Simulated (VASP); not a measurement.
# ZnAu: single point with PBE

ZnAu:

```xyz
2
Lattice="3.9786 0.0000 0.0000 -1.9893 3.4455 0.0000 0.0000 0.0000 2.8090" Properties=species:S:1:pos:R:3 pbc="T T T"
Zn    0.0000    0.0000    0.0000
Au    1.9893    1.1485    1.4045
```

| Property | Result |
| --- | --- |
| Program | VASP 6.6.1 |
| Task | single point |
| Functional | PBE |
| Potentials or basis | VASP PAW PBE potentials, release 64 (Zn, Au) |
| Cutoff | 520 eV |
| k mesh | 18 × 18 × 20 |
| Occupations | gaussian, width 0.1 eV |
| Spin | no spin polarisation |

```json
{
  "Pressure": "0.4 GPa",
  "Band gap on the k mesh": "zero (an odd number of electrons rules out a gap without spin polarisation)"
}
```

Levels at points of the mesh, in eV from the Fermi level:
```tsv
k point	band 9	band 10	band 11	band 12	band 13	band 14
(0.00, 0.00, 0.00)	-4.93	-3.31	-3.31	4.61	4.61	6.06
(0.50, 0.00, 0.00)	-4.04	-3.52	-3.30	-3.27	1.30	5.93
(0.00, 0.00, 0.50)	-3.85	-3.85	-3.03	-0.29	8.02	8.02
(0.50, 0.00, 0.50)	-3.74	-3.05	-0.33	0.05	2.48	3.39
```

Wall time 2 min on 1 thread of Intel(R) Xeon(R) 6975P-C (Granite Rapids) (shared host), peak memory 0.4 GiB.

Caveat: spin-orbit coupling is left out, which moves the levels of the heavy elements.
